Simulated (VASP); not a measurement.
# BaTiO3 (Pm-3m) in VASP: further runs

Aim: see how the results for BaTiO3 move with the level of theory and the settings. Levels: PBE, PBEsol. Tasks: single point.

Everything below comes from runs of VASP 6.6.1. Logs are shortened: lines on timing, memory, paths and dates and some standing lists are left out, and cuts for length are marked.

## (1) The cell of the first run

Symmetry: Pm-3m, No. 221, cubic system. Conventional cell: a = 4.033 Å, b = 4.033 Å, c = 4.033 Å, α = 90.00°, β = 90.00°, γ = 90.00°. Ba (site symmetry m-3m) has 12 O at 2.85 Å and 8 Ti at 3.49 Å within 3.8 Å. Within 2.7 Å of Ti (site symmetry m-3m) lie 6 O at 2.02 Å. O (site symmetry 4/mmm) has 2 Ti at 2.02 Å within 2.7 Å.

## (2) Single point, PBE

Input file INCAR:

```
SYSTEM = BaTiO3
PREC = Accurate
ENCUT = 1340
EDIFF = 1E-6
ISMEAR = -1
SIGMA = 0.05
LREAL = .False.
LASPH = .True.
NELM = 120
ALGO = Normal
ISIF = 2
LWAVE = .False.
LCHARG = .True.
GGA = PE
LELF = .True.
LVHAR = .True.
NBANDS = 28
GGA_COMPAT = .False.
```

Input file KPOINTS:

```
Automatic mesh
0
Gamma
  7 7 7
  0 0 0
```

Input file POSCAR:

```
BaTiO3
1.0
    4.0325305745      0.0000000000      0.0000000000
    0.0000000000      4.0325305745      0.0000000000
    0.0000000000      0.0000000000      4.0325305745
Ba Ti O
1 1 3
Direct
    0.5000000000      0.5000000000      0.5000000000
    0.0000000000      0.0000000000      0.0000000000
    0.0000000000      0.0000000000      0.5000000000
    0.0000000000      0.5000000000      0.0000000000
    0.5000000000      0.0000000000      0.0000000000
```

Potentials or basis: VASP PAW PBE potentials, release 64 (Ba_sv, Ti_sv, O_h).

Command:

```console
$ cat potpaw_PBE.64/Ba_sv/POTCAR potpaw_PBE.64/Ti_sv/POTCAR potpaw_PBE.64/O_h/POTCAR > POTCAR
$ mpirun -np 1 vasp_std > vasp.out
```

OUTCAR:

```text
SYSTEM = BaTiO3
   PREC = Accurate
   ENCUT = 1340
   EDIFF = 1E-6
   ISMEAR = -1
   LREAL = .False.
   LASPH = .True.
   NELM = 120
   ISIF = 2
   GGA = PE

 ion  position               nearest neighbor table
   1  0.500  0.500  0.500-   3 2.85   4 2.85   5 2.85   4 2.85   5 2.85   3 2.85   5 2.85   5 2.85
                             3 2.85   4 2.85   4 2.85   3 2.85   2 3.49   2 3.49   2 3.49   2 3.49
   2  0.000  0.000  0.000-   3 2.02   4 2.02   5 2.02   3 2.02   4 2.02   5 2.02   1 3.49   1 3.49
                             1 3.49   1 3.49   1 3.49   1 3.49   1 3.49   1 3.49
   3  0.000  0.000  0.500-   2 2.02   2 2.02   1 2.85   1 2.85   1 2.85   1 2.85
   4  0.000  0.500  0.000-   2 2.02   2 2.02   1 2.85   1 2.85   1 2.85   1 2.85
   5  0.500  0.000  0.000-   2 2.02   2 2.02   1 2.85   1 2.85   1 2.85   1 2.85

  LATTYP: Found a simple cubic cell.
 ALAT       =     4.0325305745

  Lattice vectors:

 A1 = (   4.0325305745,   0.0000000000,   0.0000000000)
 A2 = (   0.0000000000,   4.0325305745,   0.0000000000)
 A3 = (   0.0000000000,   0.0000000000,   4.0325305745)

Analysis of symmetry for initial positions (statically):
=====================================================================
 Subroutine PRICEL returns:
 Original cell was already a primitive cell.

 Routine SETGRP: Setting up the symmetry group for a
 simple cubic supercell.

 Subroutine GETGRP returns: Found 48 space group operations
 (whereof 48 operations were pure point group operations)
 out of a pool of 48 trial point group operations.

The static configuration has the point symmetry O_h .

Analysis of symmetry for dynamics (positions and initial velocities):
=====================================================================
 Subroutine PRICEL returns:
 Original cell was already a primitive cell.

 Routine SETGRP: Setting up the symmetry group for a
 simple cubic supercell.

 Subroutine GETGRP returns: Found 48 space group operations
 (whereof 48 operations were pure point group operations)
 out of a pool of 48 trial point group operations.

The dynamic configuration has the point symmetry O_h .

 Subroutine INISYM returns: Found 48 space group operations
 (whereof 48 operations are pure point group operations),
 and found     1 'primitive' translations

----------------------------------------------------------------------------------------

                                     Primitive cell

  volume of cell :      65.5742

  direct lattice vectors                    reciprocal lattice vectors
     4.032530574  0.000000000  0.000000000     0.247983241  0.000000000  0.000000000
     0.000000000  4.032530574  0.000000000     0.000000000  0.247983241  0.000000000
     0.000000000  0.000000000  4.032530574     0.000000000  0.000000000  0.247983241

  length of vectors
     4.032530574  4.032530574  4.032530574     0.247983241  0.247983241  0.247983241

  position of ions in fractional coordinates (direct lattice)
     0.500000000  0.500000000  0.500000000
     0.000000000  0.000000000  0.000000000
     0.000000000  0.000000000  0.500000000
     0.000000000  0.500000000  0.000000000
     0.500000000  0.000000000  0.000000000

  ion indices of the primitive-cell ions
   primitive index   ion index
                 1           1
                 2           2
                 3           3
                 4           4
                 5           5

----------------------------------------------------------------------------------------

 KPOINTS: Automatic mesh

Automatic generation of k-mesh.
 Grid dimensions read from file:
 generate k-points for:    7    7    7

 Generating k-lattice:

  Cartesian coordinates                     Fractional coordinates (reciprocal lattice)
     0.035426177  0.000000000  0.000000000     0.142857143  0.000000000  0.000000000
     0.000000000  0.035426177  0.000000000     0.000000000  0.142857143  0.000000000
     0.000000000  0.000000000  0.035426177     0.000000000  0.000000000  0.142857143

  Length of vectors
     0.035426177  0.035426177  0.035426177

  Shift w.r.t. Gamma in fractional coordinates (k-lattice)
     0.000000000  0.000000000  0.000000000

 Subroutine IBZKPT returns following result:
 ===========================================

 Found     20 irreducible k-points:

 Following reciprocal coordinates:
            Coordinates               Weight
  0.000000  0.000000  0.000000      1.000000
  0.142857  0.000000  0.000000      6.000000
  0.285714  0.000000  0.000000      6.000000
  0.428571  0.000000  0.000000      6.000000
  0.142857  0.142857  0.000000     12.000000
  0.285714  0.142857  0.000000     24.000000
[... 12 lines left out ...]
  0.428571  0.428571  0.285714     24.000000
  0.428571  0.428571  0.428571      8.000000
   k-points           NKPTS =     20   k-points in BZ     NKDIM =     20   number of bands    NBANDS=     28
   number of dos      NEDOS =    301   number of ions     NIONS =      5
   total plane-waves  NPLWV = 110592
   dimension x,y,z NGX =    48 NGY =   48 NGZ =   48
   dimension x,y,z NGXF=    96 NGYF=   96 NGZF=   96
   ions per type =               1   1   3
   NGX,Y,Z   is equivalent  to a cutoff of  19.79, 19.79, 19.79 a.u.
   NGXF,Y,Z  is equivalent  to a cutoff of  39.58, 39.58, 39.58 a.u.
 SYSTEM =  BaTiO3
   PREC   = accura    normal or accurate (medium, high low for compatibility)
   ISTART =      0    job   : 0-new  1-cont  2-samecut
   ICHARG =      2    charge: 1-file 2-atom 10-const
   ISPIN  =      1    spin polarized calculation?
   LNONCOLLINEAR =      F non collinear calculations
   LSORBIT =      F    spin-orbit coupling
   LASPH  =      T    aspherical Exc in radial PAW
   ENCUT  = 1340.0 eV  98.49 Ry    9.92 a.u.  12.04 12.04 12.04*2*pi/ulx,y,z
   NELM   =    120;   NELMIN=  2; NELMDL= -5     # of ELM steps
   EDIFF  = 0.1E-05   stopping-criterion for ELM
   LREAL  =      F    real-space projection
   EDIFFG = 0.1E-04   stopping-criterion for IOM
   NSW    =      0    number of steps for IOM
   IBRION =     -1    ionic relax: 0-MD 1-quasi-New 2-CG
   NFREE  =      0    steps in history (QN), initial steepest desc. (CG)
   ISIF   =      2    stress and relaxation
   ISYM   =      2    0-nonsym 1-usesym 2-fastsym
   POTIM  = 0.5000    time-step for ionic-motion
   TEBEG  =    0.0;   TEEND  =   0.0 temperature during run
   PSTRESS=    0.0 pullay stress
   NELECT =      40.0000    total number of electrons
   NUPDOWN=      -1.0000    fix difference up-down
   EMIN   =  10.00;   EMAX   =-10.00  energy-range for DOS
   EFERMI =   0.00;   METHOD = LEGACY
   ISMEAR =    -1;   SIGMA  =   0.05  broadening in eV -4-tet -1-fermi 0-gaus
   EFERMI_NEDOS =   21; number of points for ismear=-14 and -15
   IALGO  =     38    algorithm
   IMIX   =      4    mixing-type and parameters
     AMIX     =   0.40;   BMIX     =  1.00
     AMIX_MAG =   1.60;   BMIX_MAG =  1.00
  volume/ion in A,a.u.               =      13.11        88.50
  Fermi-wavevector in a.u.,A,eV,Ry     =   1.388408  2.623711 26.227641  1.927677
  Thomas-Fermi vector in A             =   2.512537
   LORBIT       =      0    0 simple, 1 ext, 2 COOP (PROOUT), +10 PAW based schemes
   GGA     = PE    functional components
   LHFCALC =     F    Hartree Fock is set to
   AEXX    =    0.0000 exact exchange contribution
   IVDW    =     0    specifies the selected vdW correction
   LEPSILON=     F    determine dielectric tensor
   LRPA    =     F    only Hartree local field effects (RPA)
 non-spin polarized calculation
  energy-cutoff  :     1340.00
  volume of cell :       65.57
 maximum number of plane-waves:      7343
   NGX = 25   NGY = 25   NGZ = 25

 number of electron      39.9999998 magnetization

 Free energy of the ion-electron system (eV)
  ---------------------------------------------------
  ext. energy  EPLUGINS =         0.00000000
  ---------------------------------------------------
  free energy    TOTEN  =       -40.01245216 eV

  energy without entropy =      -40.01245215  energy(sigma->0) =      -40.01245215

 E-fermi :   4.8647     XC(G=0): -11.1458

 val. band max:        3.9518117508   @ k =   0.4286   0.4286   0.4286
 cond. band min:       5.7137635235   @ k =   0.0000   0.0000   0.0000
 fundamental gap:      1.7619517726
 Fermi energy:         4.8646501990

 k-point     1 :       0.0000    0.0000    0.0000
  band No.  band energies     occupation
      1     -52.7198      2.00000
      2     -28.9186      2.00000
      3     -28.9186      2.00000
      4     -28.9186      2.00000
      5     -20.8520      2.00000
      6     -12.8263      2.00000
[... 20 lines left out ...]
     27       9.0401      0.00000
     28      11.1586      0.00000

 k-point     2 :       0.1429    0.0000    0.0000
  band No.  band energies     occupation
      1     -52.7196      2.00000
      2     -28.9274      2.00000
      3     -28.9183      2.00000
      4     -28.9183      2.00000
      5     -20.8325      2.00000
      6     -12.8336      2.00000
[... 20 lines left out ...]
     27       9.4272      0.00000
     28      11.6393      0.00000

 k-point     3 :       0.2857    0.0000    0.0000
  band No.  band energies     occupation
      1     -52.7192      2.00000
      2     -28.9470      2.00000
      3     -28.9175      2.00000
      4     -28.9175      2.00000
      5     -20.7880      2.00000
      6     -12.9068      2.00000
[... 20 lines left out ...]
     27      10.3974      0.00000
     28      12.2423      0.00000

 k-point     4 :       0.4286    0.0000    0.0000
  band No.  band energies     occupation
      1     -52.7190      2.00000
      2     -28.9626      2.00000
      3     -28.9169      2.00000
      4     -28.9169      2.00000
      5     -20.7517      2.00000
      6     -13.0002      2.00000
[... 20 lines left out ...]
     27      11.3347      0.00000
     28      12.1351      0.00000

 k-point     5 :       0.1429    0.1429    0.0000
  band No.  band energies     occupation
      1     -52.7195      2.00000
      2     -28.9272      2.00000
      3     -28.9268      2.00000
      4     -28.9179      2.00000
      5     -20.8142      2.00000
      6     -12.8200      2.00000
[... 20 lines left out ...]
     27       9.8040      0.00000
     28      11.8964      0.00000

 k-point     6 :       0.2857    0.1429    0.0000
  band No.  band energies     occupation
      1     -52.7191      2.00000
      2     -28.9465      2.00000
      3     -28.9262      2.00000
      4     -28.9172      2.00000
      5     -20.7725      2.00000
      6     -12.8478      2.00000
[... 339 lines left out ...]
      5     -20.6937      2.00000
      6     -12.5077      2.00000
[... 20 lines left out ...]
     27      11.6814      0.00000
     28      11.9296      0.00000

 k-point    18 :       0.4286    0.2857    0.2857
  band No.  band energies     occupation
      1     -52.7179      2.00000
      2     -28.9594      2.00000
      3     -28.9436      2.00000
      4     -28.9433      2.00000
      5     -20.6691      2.00000
      6     -12.4098      2.00000
[... 20 lines left out ...]
     27      11.8473      0.00000
     28      11.9711      0.00000

 k-point    19 :       0.4286    0.4286    0.2857
  band No.  band energies     occupation
      1     -52.7176      2.00000
      2     -28.9587      2.00000
      3     -28.9586      2.00000
      4     -28.9428      2.00000
      5     -20.6469      2.00000
      6     -12.2205      2.00000
[... 20 lines left out ...]
     27      11.6722      0.00000
     28      11.7455      0.00000

 k-point    20 :       0.4286    0.4286    0.4286
  band No.  band energies     occupation
      1     -52.7173      2.00000
      2     -28.9580      2.00000
      3     -28.9579      2.00000
      4     -28.9579      2.00000
      5     -20.6261      2.00000
      6     -12.0345      2.00000
[... 20 lines left out ...]
     27      11.3518      0.00000
     28      11.3518      0.00000

------------------------ aborting loop because EDIFF is reached ----------------------------------------

  FORCE on cell =-STRESS in cart. coord.  units (eV):
  Direction    XX          YY          ZZ          XY          YZ          ZX
  --------------------------------------------------------------------------------------
  -------------------------------------------------------------------------------------
  Total       -0.0415792     -0.0415792     -0.0415792      0.0000000      0.0000000     -0.0000000
  in kB       -1.0159065     -1.0159065     -1.0159065      0.0000000      0.0000000     -0.0000000
  external PRESSURE =      -1.0159065 kB  Pullay stress =       0.0000000 kB

 VOLUME and BASIS-vectors are now :
 -----------------------------------------------------------------------------
  energy-cutoff  :     1340.00
  volume of cell :       65.57
      direct lattice vectors                 reciprocal lattice vectors
     4.032530574  0.000000000  0.000000000     0.247983241  0.000000000  0.000000000
     0.000000000  4.032530574  0.000000000     0.000000000  0.247983241  0.000000000
     0.000000000  0.000000000  4.032530574     0.000000000  0.000000000  0.247983241

 POSITION                                       TOTAL-FORCE (eV/Angst)
 -----------------------------------------------------------------------------------
      2.01627      2.01627      2.01627         0.000000      0.000000      0.000000
      0.00000      0.00000      0.00000         0.000000      0.000000      0.000000
      0.00000      0.00000      2.01627         0.000000      0.000000      0.000000
      0.00000      2.01627      0.00000         0.000000      0.000000      0.000000
      2.01627      0.00000      0.00000         0.000000      0.000000      0.000000
 -----------------------------------------------------------------------------------
    total drift:                                0.000000      0.000000      0.000000

  FREE ENERGIE OF THE ION-ELECTRON SYSTEM (eV)
  ---------------------------------------------------
  free  energy   TOTEN  =       -40.0124521553 eV

  energy  without entropy=      -40.0124521516  energy(sigma->0) =      -40.01245215
```

Run time: 68 s. Hardware: 1 thread of Intel Xeon 6975P-C (Granite Rapids), shared host; peak memory 0.42 GiB.

What came out:

- Free energy: -40.0125 eV
- Pressure: -0.1 GPa
- Band gap on the k mesh: 1.76 eV (least direct gap 1.87 eV)

Caveat: spin-orbit coupling is left out, which moves the levels of the heavy elements; an odd mesh through Γ misses points on the zone boundary, where band edges can lie. A hybrid or GW would open this gap; PBE tends to underestimate it.

## (3) Single point, PBEsol

This run uses another cell than the first one, of 12.09 Å³/atom.

Input file INCAR:

```
PREC = Accurate ; ENCUT = 1340
EDIFF = 1E-6 ; ISMEAR = -1
SIGMA = 0.05 ; LREAL = F
LASPH = T ; NELM = 120
ALGO = Normal ; ISIF = 2
LWAVE = F ; LCHARG = F
GGA = PS ; NBANDS = 28
GGA_COMPAT = F
```

Input file KPOINTS:

```
Automatic mesh
0
Gamma
  7 7 7
```

POSCAR: that of step 2 with these lines changed.

```diff
@@ -2,5 +2,5 @@
 1.0
-    4.0325305745      0.0000000000      0.0000000000
-    0.0000000000      4.0325305745      0.0000000000
-    0.0000000000      0.0000000000      4.0325305745
+    3.9242219515      0.0000000000      0.0000000000
+    0.0000000000      3.9242219515      0.0000000000
+    0.0000000000      0.0000000000      3.9242219515
 Ba Ti O
```

Potentials or basis: VASP PAW PBE potentials, release 64 (Ba_sv, Ti_sv, O_h).

Command:

```console
$ cat potpaw_PBE.64/Ba_sv/POTCAR potpaw_PBE.64/Ti_sv/POTCAR potpaw_PBE.64/O_h/POTCAR > POTCAR
$ mpirun -np 1 vasp_std > vasp.out
```

It took 1.8 min on 1 thread of Intel Xeon Platinum 8488C (Sapphire Rapids), shared host; peak memory 0.41 GiB.

The run converged. Its results:

- Free energy: -41.9267 eV
- Pressure: 8.9 GPa
- Band gap on the k mesh: 1.88 eV (least direct gap 1.89 eV)

Levels at points of the mesh, in eV from the valence-band top:
```tsv
k point	band 17	band 18	band 19	band 20	band 21	band 22	band 23	band 24
(0.00, 0.00, 0.00)	-1.14	-0.01	-0.01	-0.01	1.88	1.88	1.88	4.42
```

Caveat: the cell stands under pressure; the PAW data sets were made with another functional, which shifts forces and pressure a little; spin-orbit coupling is left out, which moves the levels of the heavy elements; an odd mesh through Γ misses points on the zone boundary, where band edges can lie.
